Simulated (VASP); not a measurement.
# CoPtO2 (R-3m) in VASP: notebook

Runs on CoPtO2. Level: PBE. Tasks: single point.

All numbers are computed with VASP 6.6.1; they aren't measurements. Logs are shortened: lines on timing, memory, paths and dates and some standing lists are left out, and cuts for length are marked.

**1. The cell of the first run**

It takes space group R-3m (No. 166, trigonal). Conventional cell: a = 2.933 Å, b = 2.933 Å, c = 18.504 Å, α = 90.00°, β = 90.00°, γ = 120.00°. Co (site symmetry -3m) has 6 O at 1.97 Å within 2.6 Å. Within 2.8 Å of Pt (site symmetry -3m) lie 2 O at 2.08 Å. O (site symmetry 3m) has 3 Co at 1.97 Å and 1 Pt at 2.08 Å and 3 O at 2.63 Å within 2.7 Å.

**2. Single point, PBE (11.49 Å³/atom)**

INCAR

```
PREC = Accurate
ENCUT = 600
EDIFF = 1E-6
ISMEAR = -1
SIGMA = 0.05
LREAL = F
LASPH = T
NELM = 120
ALGO = Normal
ISIF = 2
LWAVE = F
LCHARG = T
GGA = PE
LELF = T
LVHAR = T
NBANDS = 24
GGA_COMPAT = F
```

KPOINTS

```
regular mesh
0
Gamma
  12 12 12
```

POSCAR

```
CoPtO2
1.0
    1.4666406432      0.8467653701      6.1680485838
   -1.4666406432      0.8467653701      6.1680485838
    0.0000000000     -1.6935307402      6.1680485838
Co Pt O
1 1 2
Direct
    0.5000000000      0.5000000000      0.5000000000
    0.0000000000      0.0000000000      0.0000000000
    0.8877559700      0.8877559700      0.8877559700
    0.1122440300      0.1122440300      0.1122440300
```

Potentials or basis: VASP PAW PBE potentials, release 64 (Co, Pt, O).

Command:

```
cat potpaw_PBE.64/Co/POTCAR potpaw_PBE.64/Pt/POTCAR potpaw_PBE.64/O/POTCAR > POTCAR
mpirun -np 1 vasp_std > vasp.out
```

OUTCAR:

```text
PREC = Accurate
   ENCUT = 600
   EDIFF = 1E-6
   ISMEAR = -1
   LREAL = F
   LASPH = T
   NELM = 120
   ISIF = 2
   GGA = PE

 ion  position               nearest neighbor table
   1  0.500  0.500  0.500-   4 1.97   3 1.97   4 1.97   4 1.97   3 1.97   3 1.97
   2  0.000  0.000  0.000-   3 2.08   4 2.08
   3  0.888  0.888  0.888-   1 1.97   1 1.97   1 1.97   2 2.08
   4  0.112  0.112  0.112-   1 1.97   1 1.97   1 1.97   2 2.08

  LATTYP: Found a trigonal (rhomboedric) cell.
 ALAT       =     6.3963168856
 COS(alpha) =     0.8948480128

  Lattice vectors:

 A1 = (   1.4666406432,   0.8467653701,   6.1680485838)
 A2 = (  -1.4666406432,   0.8467653701,   6.1680485838)
 A3 = (   0.0000000000,  -1.6935307402,   6.1680485838)

Analysis of symmetry for initial positions (statically):
=====================================================================
 Subroutine PRICEL returns:
 Original cell was already a primitive cell.

 Routine SETGRP: Setting up the symmetry group for a
 trigonal (rhombohedral) supercell.

 Subroutine GETGRP returns: Found 12 space group operations
 (whereof 12 operations were pure point group operations)
 out of a pool of 12 trial point group operations.

The static configuration has the point symmetry D_3d.

Analysis of symmetry for dynamics (positions and initial velocities):
=====================================================================
 Subroutine PRICEL returns:
 Original cell was already a primitive cell.

 Routine SETGRP: Setting up the symmetry group for a
 trigonal (rhombohedral) supercell.

 Subroutine GETGRP returns: Found 12 space group operations
 (whereof 12 operations were pure point group operations)
 out of a pool of 12 trial point group operations.

The dynamic configuration has the point symmetry D_3d.

 Subroutine INISYM returns: Found 12 space group operations
 (whereof 12 operations are pure point group operations),
 and found     1 'primitive' translations

----------------------------------------------------------------------------------------

                                     Primitive cell

  volume of cell :      45.9606

  direct lattice vectors                    reciprocal lattice vectors
     1.466640643  0.846765370  6.168048584     0.340915140  0.196827448  0.054041944
    -1.466640643  0.846765370  6.168048584    -0.340915140  0.196827448  0.054041944
     0.000000000 -1.693530740  6.168048584     0.000000000 -0.393654896  0.054041944

  length of vectors
     6.396316886  6.396316886  6.396316886     0.397347088  0.397347088  0.397347088

  position of ions in fractional coordinates (direct lattice)
     0.500000000  0.500000000  0.500000000
     0.000000000  0.000000000  0.000000000
     0.887755970  0.887755970  0.887755970
     0.112244030  0.112244030  0.112244030

  ion indices of the primitive-cell ions
   primitive index   ion index
                 1           1
                 2           2
                 3           3
                 4           4

----------------------------------------------------------------------------------------

 KPOINTS: regular mesh

Automatic generation of k-mesh.
 Grid dimensions read from file:
 generate k-points for:   12   12   12

 Generating k-lattice:

  Cartesian coordinates                     Fractional coordinates (reciprocal lattice)
     0.028409595  0.016402287  0.004503495     0.083333333 -0.000000000 -0.000000000
    -0.028409595  0.016402287  0.004503495    -0.000000000  0.083333333 -0.000000000
     0.000000000 -0.032804575  0.004503495    -0.000000000 -0.000000000  0.083333333

  Length of vectors
     0.033112257  0.033112257  0.033112257

  Shift w.r.t. Gamma in fractional coordinates (k-lattice)
     0.000000000  0.000000000  0.000000000

 Subroutine IBZKPT returns following result:
 ===========================================

 Found    189 irreducible k-points:

 Following reciprocal coordinates:
            Coordinates               Weight
  0.000000  0.000000  0.000000      1.000000
  0.083333 -0.000000 -0.000000      6.000000
  0.166667 -0.000000 -0.000000      6.000000
  0.250000 -0.000000 -0.000000      6.000000
  0.333333  0.000000 -0.000000      6.000000
  0.416667 -0.000000 -0.000000      6.000000
[... 16 lines left out ...]
  0.500000  0.166667 -0.000000     12.000000
 -0.416667  0.166667  0.000000     12.000000
 [... further k-points ...]
   k-points           NKPTS =    189   k-points in BZ     NKDIM =    189   number of bands    NBANDS=     24
   number of dos      NEDOS =    301   number of ions     NIONS =      4
   total plane-waves  NPLWV = 157464
   dimension x,y,z NGX =    54 NGY =   54 NGZ =   54
   dimension x,y,z NGXF=   108 NGYF=  108 NGZF=  108
   ions per type =               1   1   2
   NGX,Y,Z   is equivalent  to a cutoff of  14.04, 14.04, 14.04 a.u.
   NGXF,Y,Z  is equivalent  to a cutoff of  28.07, 28.07, 28.07 a.u.
 SYSTEM =  unknown system
   PREC   = accura    normal or accurate (medium, high low for compatibility)
   ISTART =      0    job   : 0-new  1-cont  2-samecut
   ICHARG =      2    charge: 1-file 2-atom 10-const
   ISPIN  =      1    spin polarized calculation?
   LNONCOLLINEAR =      F non collinear calculations
   LSORBIT =      F    spin-orbit coupling
   LASPH  =      T    aspherical Exc in radial PAW
   ENCUT  =  600.0 eV  44.10 Ry    6.64 a.u.  12.78 12.78 12.78*2*pi/ulx,y,z
   NELM   =    120;   NELMIN=  2; NELMDL= -5     # of ELM steps
   EDIFF  = 0.1E-05   stopping-criterion for ELM
   LREAL  =      F    real-space projection
   EDIFFG = 0.1E-04   stopping-criterion for IOM
   NSW    =      0    number of steps for IOM
   IBRION =     -1    ionic relax: 0-MD 1-quasi-New 2-CG
   NFREE  =      0    steps in history (QN), initial steepest desc. (CG)
   ISIF   =      2    stress and relaxation
   ISYM   =      2    0-nonsym 1-usesym 2-fastsym
   POTIM  = 0.5000    time-step for ionic-motion
   TEBEG  =    0.0;   TEEND  =   0.0 temperature during run
   PSTRESS=    0.0 pullay stress
   NELECT =      31.0000    total number of electrons
   NUPDOWN=      -1.0000    fix difference up-down
   EMIN   =  10.00;   EMAX   =-10.00  energy-range for DOS
   EFERMI =   0.00;   METHOD = LEGACY
   ISMEAR =    -1;   SIGMA  =   0.05  broadening in eV -4-tet -1-fermi 0-gaus
   EFERMI_NEDOS =   21; number of points for ismear=-14 and -15
   IALGO  =     38    algorithm
   IMIX   =      4    mixing-type and parameters
     AMIX     =   0.40;   BMIX     =  1.00
     AMIX_MAG =   1.60;   BMIX_MAG =  1.00
  volume/ion in A,a.u.               =      11.49        77.54
  Fermi-wavevector in a.u.,A,eV,Ry     =   1.435710  2.713099 28.045196  2.061264
  Thomas-Fermi vector in A             =   2.554979
   LORBIT       =      0    0 simple, 1 ext, 2 COOP (PROOUT), +10 PAW based schemes
   GGA     = PE    functional components
   LHFCALC =     F    Hartree Fock is set to
   AEXX    =    0.0000 exact exchange contribution
   IVDW    =     0    specifies the selected vdW correction
   LEPSILON=     F    determine dielectric tensor
   LRPA    =     F    only Hartree local field effects (RPA)
 non-spin polarized calculation
  energy-cutoff  :      600.00
  volume of cell :       45.96
 maximum number of plane-waves:      1552
 NGX is ok and might be reduce to    54

 number of electron      31.0000004 magnetization

 Free energy of the ion-electron system (eV)
  ---------------------------------------------------
  ext. energy  EPLUGINS =         0.00000000
  ---------------------------------------------------
  free energy    TOTEN  =       -26.22278513 eV

  energy without entropy =      -26.20903028  energy(sigma->0) =      -26.21590771

 E-fermi :   6.9613     XC(G=0): -12.0221

 val. band max:        6.9521728541   @ k =  -0.3333  -0.3333   0.2500
 cond. band min:       6.9620496763   @ k =  -0.4167   0.5000   0.1667
 fundamental gap:      0.0098768222
 Fermi energy:         6.9613477028

 k-point     1 :       0.0000    0.0000    0.0000
  band No.  band energies     occupation
      1     -13.4789      2.00000
      2     -11.9538      2.00000
      3      -1.5080      2.00000
      4       0.8181      2.00000
      5       1.3731      2.00000
      6       1.3731      2.00000
[... 16 lines left out ...]
     23      22.5929      0.00000
     24      23.7676      0.00000

 k-point     2 :       0.0833   -0.0000   -0.0000
  band No.  band energies     occupation
      1     -13.4133      2.00000
      2     -11.9465      2.00000
      3      -1.4141      2.00000
      4       0.9897      2.00000
      5       1.1646      2.00000
      6       1.4051      2.00000
[... 16 lines left out ...]
     23      22.6330      0.00000
     24      22.9748      0.00000

 k-point     3 :       0.1667   -0.0000   -0.0000
  band No.  band energies     occupation
      1     -13.2277      2.00000
      2     -11.9285      2.00000
      3      -1.1608      2.00000
      4       0.7670      2.00000
      5       1.4243      2.00000
      6       1.4934      2.00000
[... 16 lines left out ...]
     23      21.5383      0.00000
     24      21.8051      0.00000

 k-point     4 :       0.2500   -0.0000   -0.0000
  band No.  band energies     occupation
      1     -12.9554      2.00000
      2     -11.9114      2.00000
      3      -0.8223      2.00000
      4       0.4121      2.00000
      5       1.5581      2.00000
      6       1.6169      2.00000
[... 16 lines left out ...]
     23      20.3630      0.00000
     24      20.4755      0.00000

 k-point     5 :       0.3333    0.0000   -0.0000
  band No.  band energies     occupation
      1     -12.6501      2.00000
      2     -11.9122      2.00000
      3      -0.5058      2.00000
      4       0.1314      2.00000
      5       1.1256      2.00000
      6       1.7485      2.00000
[... 451 lines left out ...]
 k-point    22 :       0.4167    0.1667   -0.0000
  band No.  band energies     occupation
      1     -12.5176      2.00000
      2     -11.9353      2.00000
      3      -0.3708      2.00000
      4       0.3706      2.00000
      5       0.9206      2.00000
      6       1.6410      2.00000
[... 16 lines left out ...]
     23      18.9595      0.00000
     24      19.5658      0.00000

 k-point    23 :       0.5000    0.1667   -0.0000
  band No.  band energies     occupation
      1     -12.2883      2.00000
      2     -11.9560      2.00000
      3      -0.2228      2.00000
      4       0.1315      2.00000
      5       0.9523      2.00000
      6       1.5876      2.00000
[... 16 lines left out ...]
     23      19.3479      0.00000
     24      19.3834      0.00000

 k-point    24 :      -0.4167    0.1667    0.0000
  band No.  band energies     occupation
      1     -12.2107      2.00000
      2     -11.9530      2.00000
      3      -0.1840      2.00000
      4      -0.0093      2.00000
      5       1.0303      2.00000
      6       1.5421      2.00000
[... 16 lines left out ...]
     23      19.2542      0.00000
     24      19.7126      0.00000

 [... further k-points ...]

------------------------ aborting loop because EDIFF is reached ----------------------------------------

  FORCE on cell =-STRESS in cart. coord.  units (eV):
  Direction    XX          YY          ZZ          XY          YZ          ZX
  --------------------------------------------------------------------------------------
  -------------------------------------------------------------------------------------
  Total       -4.2814068     -4.2814068     -6.1571064      0.0000000      0.0000000      0.0000000
  in kB     -149.2489333   -149.2489333   -214.6354230      0.0000000      0.0000000      0.0000000
  external PRESSURE =    -171.0444299 kB  Pullay stress =       0.0000000 kB

 VOLUME and BASIS-vectors are now :
 -----------------------------------------------------------------------------
  energy-cutoff  :      600.00
  volume of cell :       45.96
      direct lattice vectors                 reciprocal lattice vectors
     1.466640643  0.846765370  6.168048584     0.340915140  0.196827448  0.054041944
    -1.466640643  0.846765370  6.168048584    -0.340915140  0.196827448  0.054041944
     0.000000000 -1.693530740  6.168048584     0.000000000 -0.393654896  0.054041944

 POSITION                                       TOTAL-FORCE (eV/Angst)
 -----------------------------------------------------------------------------------
      0.00000      0.00000      9.25207        -0.000000      0.000000     -0.000000
      0.00000      0.00000      0.00000         0.000000      0.000000      0.000000
      0.00000      0.00000     16.42717        -0.000000     -0.000000     -0.135569
      0.00000      0.00000      2.07698        -0.000000      0.000000      0.135569
 -----------------------------------------------------------------------------------
    total drift:                                0.000000      0.000000     -0.000000

  FREE ENERGIE OF THE ION-ELECTRON SYSTEM (eV)
  ---------------------------------------------------
  free  energy   TOTEN  =       -26.2227851342 eV

  energy  without entropy=      -26.2090302827  energy(sigma->0) =      -26.21590771
```

Run time: 34 min. Hardware: 1 thread of Oxide Virtual Turin-like, shared host; peak memory 0.57 GiB.

Results:

```
Free energy            : -26.2228 eV
Pressure               : -17.1 GPa
Largest force          : 0.136 eV/Å
Band gap on the k mesh : zero (an odd number of electrons rules out a gap without spin polarisation)
```

Forces on the atoms (eV/Å):
```
Co   0.000  0.000  0.000
Pt   0.000  0.000  0.000
O    0.000  0.000 -0.136
O    0.000  0.000  0.136
```

Caveat: the stress differs along the axes, from -21 to -15 GPa; spin-orbit coupling is left out, which moves the levels of the heavy elements; an odd number of electrons without spin polarisation forces a metal; a magnetic or distorted state may lie lower; the run has no spin polarisation; semilocal functionals often make such compounds metallic where correlation or magnetic order opens a gap, which also shifts bond lengths. Spin polarisation is off, so any magnetic state and its effect on volume and gap are missing.

**3. Single point, PBE (12.31 Å³/atom)**

This run uses another cell than the first one, of 12.31 Å³/atom.

INCAR

```
PREC = Accurate ; ENCUT = 600
EDIFF = 1E-6 ; ISMEAR = -1
SIGMA = 0.05 ; LREAL = F
LASPH = T ; NELM = 120
ALGO = Normal ; ISIF = 2
LWAVE = F ; LCHARG = F
GGA = PE ; NBANDS = 24
GGA_COMPAT = F
```

KPOINTS

```
Automatic mesh
0
Gamma
  12 12 12
```

POSCAR

```
CoPtO2
1.0
    1.5007607296      0.8664646112      6.3115427328
   -1.5007607296      0.8664646112      6.3115427328
    0.0000000000     -1.7329292224      6.3115427328
Co Pt O
1 1 2
Direct
    0.5000000000      0.5000000000      0.5000000000
    0.0000000000      0.0000000000      0.0000000000
    0.8877559700      0.8877559700      0.8877559700
    0.1122440300      0.1122440300      0.1122440300
```

Potentials or basis: VASP PAW PBE potentials, release 64 (Co, Pt, O).

Command:

```
cat potpaw_PBE.64/Co/POTCAR potpaw_PBE.64/Pt/POTCAR potpaw_PBE.64/O/POTCAR > POTCAR
mpirun -np 1 vasp_std > vasp.out
```

Wall time 29 min (1 thread of Oxide Virtual Turin-like, shared host); peak memory 0.57 GiB.

The run converged. Its results:

| Item | Value |
| --- | --- |
| Free energy | -25.7827 eV |
| Pressure | -25.9 GPa |
| Largest force | 0.238 eV/Å |
| Band gap on the k mesh | zero (an odd number of electrons rules out a gap without spin polarisation) |

Forces in eV/Å, atoms in the order of the input:
```
Co   0.000  0.000  0.000
Pt   0.000  0.000  0.000
O    0.000  0.000 -0.238
O    0.000  0.000  0.238
```

Stress tensor (GPa, compression positive):
```
-22.73   0.00   0.00
  0.00 -22.73   0.00
  0.00   0.00 -32.17
```

Levels at points of the mesh, in eV from the Fermi level:
| k point | band 14 | band 15 | band 16 | band 17 | band 18 | band 19 |
| --- | --- | --- | --- | --- | --- | --- |
| (0.00, 0.00, 0.00) | -1.21 | -1.21 | -1.10 | 1.55 | 1.55 | 1.91 |
| (0.50, 0.00, 0.00) | -0.69 | -0.08 | 0.79 | 0.88 | 1.17 | 2.73 |
| (0.50, 0.50, 0.00) | -0.73 | -0.08 | -0.05 | 1.46 | 1.68 | 2.76 |
| (0.50, 0.50, 0.50) | -0.61 | -0.61 | -0.60 | 1.27 | 1.27 | 3.17 |

Caveat: the stress differs along the axes, from -32 to -23 GPa; spin-orbit coupling is left out, which moves the levels of the heavy elements; an odd number of electrons without spin polarisation forces a metal; a magnetic or distorted state may lie lower; the run has no spin polarisation; semilocal functionals often make such compounds metallic where correlation or magnetic order opens a gap, which also shifts bond lengths. Spin polarisation is off, so any magnetic state and its effect on volume and gap are missing.

**4. Single point, PBE (12.31 Å³/atom)**

This run uses another cell than the first one, of 12.31 Å³/atom.

INCAR

```
SYSTEM = CoPtO2
PREC     = Accurate       ! precision mode
ENCUT    = 600            ! plane-wave cutoff, eV
EDIFF    = 1E-6           ! SCF threshold, eV
ISMEAR   = -1             ! smearing method
SIGMA    = 0.05           ! smearing width, eV
LREAL    = .False.        ! projectors in reciprocal space
LASPH    = .True.         ! aspherical terms in the spheres
NELM     = 120            ! most SCF steps
ALGO     = Normal         ! electronic algorithm
ISIF     = 2              ! what is computed and relaxed
LWAVE    = .False.        ! write WAVECAR
LCHARG   = .False.        ! write CHGCAR
GGA      = PE             ! functional
NBANDS   = 24             ! bands
GGA_COMPAT= .False.
```

KPOINTS

```
Automatic mesh
0
Gamma
  12 12 12
  0 0 0
```

POSCAR is that of step 3.

Command:

```
cat potpaw_PBE.64/Co/POTCAR potpaw_PBE.64/Pt/POTCAR potpaw_PBE.64/O/POTCAR > POTCAR
mpirun -np 1 vasp_std > vasp.out
```

Run time: 31 min. Hardware: 1 thread of Oxide Virtual Turin-like, shared host; peak memory 0.57 GiB.

The run converged. Its results:

```
Free energy            : -25.7827 eV
Pressure               : -25.9 GPa
Largest force          : 0.238 eV/Å
Band gap on the k mesh : zero (an odd number of electrons rules out a gap without spin polarisation)
```

Forces in eV/Å, atoms in the order of the input:
```
Co   0.000  0.000  0.000
Pt   0.000  0.000  0.000
O    0.000  0.000 -0.238
O    0.000  0.000  0.238
```

Stress tensor (GPa, compression positive):
```
-22.73   0.00   0.00
  0.00 -22.73   0.00
  0.00   0.00 -32.17
```

Levels at points of the mesh, in eV from the Fermi level:
```
           k point  band 13  band 14  band 15  band 16  band 17  band 18  band 19  band 20
(0.00, 0.00, 0.00)    -1.41    -1.21    -1.21    -1.10     1.55     1.55     1.91     5.60
(0.50, 0.00, 0.00)    -0.86    -0.69    -0.08     0.79     0.88     1.17     2.73     5.78
(0.50, 0.50, 0.00)    -0.86    -0.73    -0.08    -0.05     1.46     1.68     2.76     6.27
(0.50, 0.50, 0.50)    -1.30    -0.61    -0.61    -0.60     1.27     1.27     3.17     4.21
```

Caveat: the stress differs along the axes, from -32 to -23 GPa; spin-orbit coupling is left out, which moves the levels of the heavy elements; an odd number of electrons without spin polarisation forces a metal; a magnetic or distorted state may lie lower; the run has no spin polarisation; semilocal functionals often make such compounds metallic where correlation or magnetic order opens a gap, which also shifts bond lengths. Spin polarisation is off, so any magnetic state and its effect on volume and gap are missing.

(Continued in part 2 of 2.)
